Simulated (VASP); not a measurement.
# Pb in VASP: single point with PBE

Aim: the single point of Pb with PBE.

All numbers are computed with VASP 6.6.1; they aren't measurements. Logs are shortened: lines on timing, memory, paths and dates and some standing lists are left out, and cuts for length are marked.

## (1) The cell of the first run

The cell holds a slab with vacuum, 3 atoms: a = 3.605 Å, b = 3.605 Å, c = 24.422 Å, α = 90.00°, β = 90.00°, γ = 120.00°.

## (2) Single point, PBE

Input file INCAR:

```
SYSTEM = Pb
PREC = Accurate
ENCUT = 400
EDIFF = 1E-6
ISMEAR = 1
SIGMA = 0.1
LREAL = .FALSE.
LASPH = .TRUE.
NELM = 120
ALGO = Normal
ISIF = 2
LWAVE = .FALSE.
LCHARG = .TRUE.
LDIPOL = .TRUE.
IDIPOL = 3
DIPOL = 0.5 0.5 0.397
GGA = PE
LELF = .TRUE.
LVHAR = .TRUE.
LVACPOTAV = .TRUE.
NBANDS = 28
GGA_COMPAT = .FALSE.
NELMDL = -8
```

Input file KPOINTS:

```
Automatic mesh
0
G
  12 12 1
  0 0 0
```

Input file POSCAR:

```
Pb
1.0
    3.6048451787      0.0000000000      0.0000000000
   -1.8024225893      3.1218875015      0.0000000000
    0.0000000000      0.0000000000     24.4218884703
Pb
3
Direct
    0.0000000000      0.0000000000      0.2866281209
    0.6666666667      0.3333333333      0.3967674315
    0.3333333333      0.6666666667      0.5081167443
```

Potentials or basis: VASP PAW PBE potentials, release 64 (Pb_d).

Run with:

```
$ cat potpaw_PBE.64/Pb_d/POTCAR > POTCAR
$ mpirun -np 1 vasp_std > vasp.out
```

OUTCAR:

```text
SYSTEM = Pb
   PREC = Accurate
   ENCUT = 400
   EDIFF = 1E-6
   ISMEAR = 1
   LREAL = .FALSE.
   LASPH = .TRUE.
   NELM = 120
   ISIF = 2
   GGA = PE
   NELMDL = -8

 ion  position               nearest neighbor table
   1  0.000  0.000  0.287-   2 3.40   2 3.40   2 3.40
   2  0.667  0.333  0.397-   1 3.40   1 3.40   1 3.40   3 3.42   3 3.42   3 3.42
   3  0.333  0.667  0.508-   2 3.42   2 3.42   2 3.42

  LATTYP: Found a hexagonal cell.
 ALAT       =     3.6048451787
 C/A-ratio  =     6.7747399013

  Lattice vectors:

 A1 = (   3.6048451787,   0.0000000000,   0.0000000000)
 A2 = (  -1.8024225893,   3.1218875015,   0.0000000000)
 A3 = (   0.0000000000,   0.0000000000,  24.4218884703)

Analysis of symmetry for initial positions (statically):
=====================================================================
 Subroutine PRICEL returns:
 Original cell was already a primitive cell.

 Routine SETGRP: Setting up the symmetry group for a
 hexagonal supercell.

 Subroutine GETGRP returns: Found  6 space group operations
 (whereof  6 operations were pure point group operations)
 out of a pool of 24 trial point group operations.

The static configuration has the point symmetry C_3v.

Analysis of symmetry for dynamics (positions and initial velocities):
=====================================================================
 Subroutine PRICEL returns:
 Original cell was already a primitive cell.

 Routine SETGRP: Setting up the symmetry group for a
 hexagonal supercell.

 Subroutine GETGRP returns: Found  6 space group operations
 (whereof  6 operations were pure point group operations)
 out of a pool of 24 trial point group operations.

The dynamic configuration has the point symmetry C_3v.

 Subroutine INISYM returns: Found  6 space group operations
 (whereof  6 operations are pure point group operations),
 and found     1 'primitive' translations

----------------------------------------------------------------------------------------

                                     Primitive cell

  volume of cell :     274.8420

  direct lattice vectors                    reciprocal lattice vectors
     3.604845179  0.000000000  0.000000000     0.277404424  0.160159519  0.000000000
    -1.802422589  3.121887501  0.000000000     0.000000000  0.320319038  0.000000000
     0.000000000  0.000000000 24.421888470     0.000000000  0.000000000  0.040946874

  length of vectors
     3.604845179  3.604845179 24.421888470     0.320319038  0.320319038  0.040946874

  position of ions in fractional coordinates (direct lattice)
     0.000000000  0.000000000  0.286628121
     0.666666667  0.333333333  0.396767432
     0.333333333  0.666666667  0.508116744

  ion indices of the primitive-cell ions
   primitive index   ion index
                 1           1
                 2           2
                 3           3

----------------------------------------------------------------------------------------

 KPOINTS: Automatic mesh

Automatic generation of k-mesh.
 Grid dimensions read from file:
 generate k-points for:   12   12    1

 Generating k-lattice:

  Cartesian coordinates                     Fractional coordinates (reciprocal lattice)
     0.023117035  0.013346627  0.000000000     0.083333333  0.000000000  0.000000000
     0.000000000  0.026693253  0.000000000     0.000000000  0.083333333  0.000000000
     0.000000000  0.000000000  0.040946874     0.000000000  0.000000000  1.000000000

  Length of vectors
     0.026693253  0.026693253  0.040946874

  Shift w.r.t. Gamma in fractional coordinates (k-lattice)
     0.000000000  0.000000000  0.000000000

 Subroutine IBZKPT returns following result:
 ===========================================

 Found     19 irreducible k-points:

 Following reciprocal coordinates:
            Coordinates               Weight
  0.000000  0.000000  0.000000      1.000000
  0.083333  0.000000  0.000000      6.000000
  0.166667  0.000000  0.000000      6.000000
  0.250000  0.000000  0.000000      6.000000
  0.333333  0.000000  0.000000      6.000000
  0.416667  0.000000  0.000000      6.000000
[... 11 lines left out ...]
  0.333333  0.250000  0.000000     12.000000
  0.333333  0.333333  0.000000      2.000000
   k-points           NKPTS =     19   k-points in BZ     NKDIM =     19   number of bands    NBANDS=     28
   number of dos      NEDOS =    301   number of ions     NIONS =      3
   total plane-waves  NPLWV =  92160
   dimension x,y,z NGX =    24 NGY =   24 NGZ =  160
   dimension x,y,z NGXF=    48 NGYF=   48 NGZF=  320
   ions per type =               3
   NGX,Y,Z   is equivalent  to a cutoff of  11.07, 11.07, 10.89 a.u.
   NGXF,Y,Z  is equivalent  to a cutoff of  22.14, 22.14, 21.78 a.u.
 SYSTEM =  Pb
   PREC   = accura    normal or accurate (medium, high low for compatibility)
   ISTART =      0    job   : 0-new  1-cont  2-samecut
   ICHARG =      2    charge: 1-file 2-atom 10-const
   ISPIN  =      1    spin polarized calculation?
   LNONCOLLINEAR =      F non collinear calculations
   LSORBIT =      F    spin-orbit coupling
   LASPH  =      T    aspherical Exc in radial PAW
   ENCUT  =  400.0 eV  29.40 Ry    5.42 a.u.   5.88  5.88 39.83*2*pi/ulx,y,z
   NELM   =    120;   NELMIN=  2; NELMDL= -8     # of ELM steps
   EDIFF  = 0.1E-05   stopping-criterion for ELM
   LREAL  =      F    real-space projection
   EDIFFG = 0.1E-04   stopping-criterion for IOM
   NSW    =      0    number of steps for IOM
   IBRION =     -1    ionic relax: 0-MD 1-quasi-New 2-CG
   NFREE  =      0    steps in history (QN), initial steepest desc. (CG)
   ISIF   =      2    stress and relaxation
   ISYM   =      2    0-nonsym 1-usesym 2-fastsym
   POTIM  = 0.5000    time-step for ionic-motion
   TEBEG  =    0.0;   TEEND  =   0.0 temperature during run
   PSTRESS=    0.0 pullay stress
   NELECT =      42.0000    total number of electrons
   NUPDOWN=      -1.0000    fix difference up-down
   EMIN   =  10.00;   EMAX   =-10.00  energy-range for DOS
   EFERMI =   0.00;   METHOD = LEGACY
   ISMEAR =     1;   SIGMA  =   0.10  broadening in eV -4-tet -1-fermi 0-gaus
   EFERMI_NEDOS =   21; number of points for ismear=-14 and -15
   IALGO  =     38    algorithm
   IMIX   =      4    mixing-type and parameters
     AMIX     =   0.40;   BMIX     =  1.00
     AMIX_MAG =   1.60;   BMIX_MAG =  1.00
  volume/ion in A,a.u.               =      91.61       618.24
  Fermi-wavevector in a.u.,A,eV,Ry     =   0.875246  1.653975 10.422823  0.766056
  Thomas-Fermi vector in A             =   1.994890
   LORBIT       =      0    0 simple, 1 ext, 2 COOP (PROOUT), +10 PAW based schemes
   GGA     = PE    functional components
   LHFCALC =     F    Hartree Fock is set to
   AEXX    =    0.0000 exact exchange contribution
   IVDW    =     0    specifies the selected vdW correction
   LEPSILON=     F    determine dielectric tensor
   LRPA    =     F    only Hartree local field effects (RPA)
 non-spin polarized calculation
 Methfessel and Paxton  Order N= 1 SIGMA  =   0.10
  energy-cutoff  :      400.00
  volume of cell :      274.84
 maximum number of plane-waves:      5016
 NGX is ok and might be reduce to    24

 dipolmoment           0.000000      0.000000      0.001596 electrons x Angstroem

 number of electron      41.9999976 magnetization

 dipolmoment           0.000000      0.000000     -0.000785 electrons x Angstroem

 Free energy of the ion-electron system (eV)
  ---------------------------------------------------
  ext. energy  EPLUGINS =         0.00000000
  ---------------------------------------------------
  free energy    TOTEN  =       -10.22591999 eV

  energy without entropy =      -10.22206000  energy(sigma->0) =      -10.22463333

 E-fermi :  -0.0533     XC(G=0):  -4.0282

 val. band max:       -0.0650560928   @ k =   0.3333   0.2500   0.0000
 cond. band min:      -0.0514154813   @ k =   0.1667   0.0833   0.0000
 fundamental gap:      0.0136406114
 Fermi energy:        -0.0533474391

 k-point     1 :       0.0000    0.0000    0.0000
  band No.  band energies     occupation
      1     -17.0976      2.00000
      2     -17.0872      2.00000
      3     -17.0523      2.00000
      4     -17.0523      2.00000
      5     -17.0266      2.00000
      6     -17.0266      2.00000
[... 20 lines left out ...]
     27       5.8549      0.00000
     28       5.8577      0.00000

 k-point     2 :       0.0833    0.0000    0.0000
  band No.  band energies     occupation
      1     -17.0907      2.00000
      2     -17.0868      2.00000
      3     -17.0505      2.00000
      4     -17.0441      2.00000
      5     -17.0313      2.00000
      6     -17.0145      2.00000
[... 20 lines left out ...]
     27       4.8316      0.00000
     28       5.6037      0.00000

 k-point     3 :       0.1667    0.0000    0.0000
  band No.  band energies     occupation
      1     -17.0958      2.00000
      2     -17.0804      2.00000
      3     -17.0432      2.00000
      4     -17.0344      2.00000
      5     -17.0307      2.00000
      6     -17.0100      2.00000
[... 20 lines left out ...]
     27       4.6151      0.00000
     28       4.6939      0.00000

 k-point     4 :       0.2500    0.0000    0.0000
  band No.  band energies     occupation
      1     -17.1154      2.00000
      2     -17.0879      2.00000
      3     -17.0445      2.00000
      4     -17.0374      2.00000
      5     -17.0294      2.00000
      6     -17.0032      2.00000
[... 20 lines left out ...]
     27       4.3106      0.00000
     28       4.9584      0.00000

 k-point     5 :       0.3333    0.0000    0.0000
  band No.  band energies     occupation
      1     -17.1386      2.00000
      2     -17.0993      2.00000
      3     -17.0651      2.00000
      4     -17.0500      2.00000
      5     -17.0362      2.00000
      6     -17.0061      2.00000
[... 20 lines left out ...]
     27       4.8426      0.00000
     28       5.1601      0.00000

 k-point     6 :       0.4167    0.0000    0.0000
  band No.  band energies     occupation
      1     -17.1562      2.00000
      2     -17.1067      2.00000
      3     -17.0877      2.00000
      4     -17.0511      2.00000
      5     -17.0433      2.00000
      6     -17.0212      2.00000
[... 308 lines left out ...]
      5     -17.0451      2.00000
      6     -17.0247      2.00000
[... 20 lines left out ...]
     27       3.8963      0.00000
     28       5.7787      0.00000

 k-point    17 :       0.2500    0.2500    0.0000
  band No.  band energies     occupation
      1     -17.1025      2.00000
      2     -17.0859      2.00000
      3     -17.0518      2.00000
      4     -17.0384      2.00000
      5     -17.0137      2.00000
      6     -17.0076      2.00000
[... 20 lines left out ...]
     27       4.2120      0.00000
     28       5.6187      0.00000

 k-point    18 :       0.3333    0.2500    0.0000
  band No.  band energies     occupation
      1     -17.1059      2.00000
      2     -17.0851      2.00000
      3     -17.0628      2.00000
      4     -17.0308      2.00000
      5     -17.0203      2.00000
      6     -17.0003      2.00000
[... 20 lines left out ...]
     27       3.6451      0.00000
     28       5.9040      0.00000

 k-point    19 :       0.3333    0.3333    0.0000
  band No.  band energies     occupation
      1     -17.0912      2.00000
      2     -17.0885      2.00000
      3     -17.0809      2.00000
      4     -17.0193      2.00000
      5     -16.9940      2.00000
      6     -16.9937      2.00000
[... 20 lines left out ...]
     27       3.0107      0.00000
     28       6.4394      0.00000

------------------------ aborting loop because EDIFF is reached ----------------------------------------

  FORCE on cell =-STRESS in cart. coord.  units (eV):
  Direction    XX          YY          ZZ          XY          YZ          ZX
  --------------------------------------------------------------------------------------
  -------------------------------------------------------------------------------------
  Total       -0.3750620     -0.3750620     -0.6857416     -0.0000000      0.0000000      0.0000000
  in kB       -2.1864048     -2.1864048     -3.9974951     -0.0000000      0.0000000      0.0000000
  external PRESSURE =      -2.7901016 kB  Pullay stress =       0.0000000 kB

 VOLUME and BASIS-vectors are now :
 -----------------------------------------------------------------------------
  energy-cutoff  :      400.00
  volume of cell :      274.84
      direct lattice vectors                 reciprocal lattice vectors
     3.604845179  0.000000000  0.000000000     0.277404424  0.160159519  0.000000000
    -1.802422589  3.121887501  0.000000000     0.000000000  0.320319038  0.000000000
     0.000000000  0.000000000 24.421888470     0.000000000  0.000000000  0.040946874

 POSITION                                       TOTAL-FORCE (eV/Angst)
 -----------------------------------------------------------------------------------
      0.00000      0.00000      7.00000        -0.000000      0.000000      0.095115
      1.80242      1.04063      9.68981         0.000000      0.000000      0.044389
     -0.00000      2.08126     12.40917         0.000000     -0.000000     -0.139504
 -----------------------------------------------------------------------------------
    total drift:                               -0.000000     -0.000000      0.001696

  FREE ENERGIE OF THE ION-ELECTRON SYSTEM (eV)
  ---------------------------------------------------
  free  energy   TOTEN  =       -10.2259199932 eV

  energy  without entropy=      -10.2220599966  energy(sigma->0) =      -10.22463333

 vacuum level on the upper side and lower side of the slab         3.602         3.614
```

Wall time 2.6 min (1 thread of Intel Xeon 8481C, shared host); peak memory 0.29 GiB.

Results:

```
Free energy            : -10.2259 eV
Largest force          : 0.140 eV/Å
Band gap on the k mesh : zero (bands 21 and 22 overlap by 3.54 eV)
```

Forces in eV/Å, atoms in the order of the input:
```
Pb   0.000  0.000  0.095
Pb   0.000  0.000  0.044
Pb   0.000  0.000 -0.140
```

Caveat: spin-orbit coupling is left out, which moves the levels of the heavy elements.
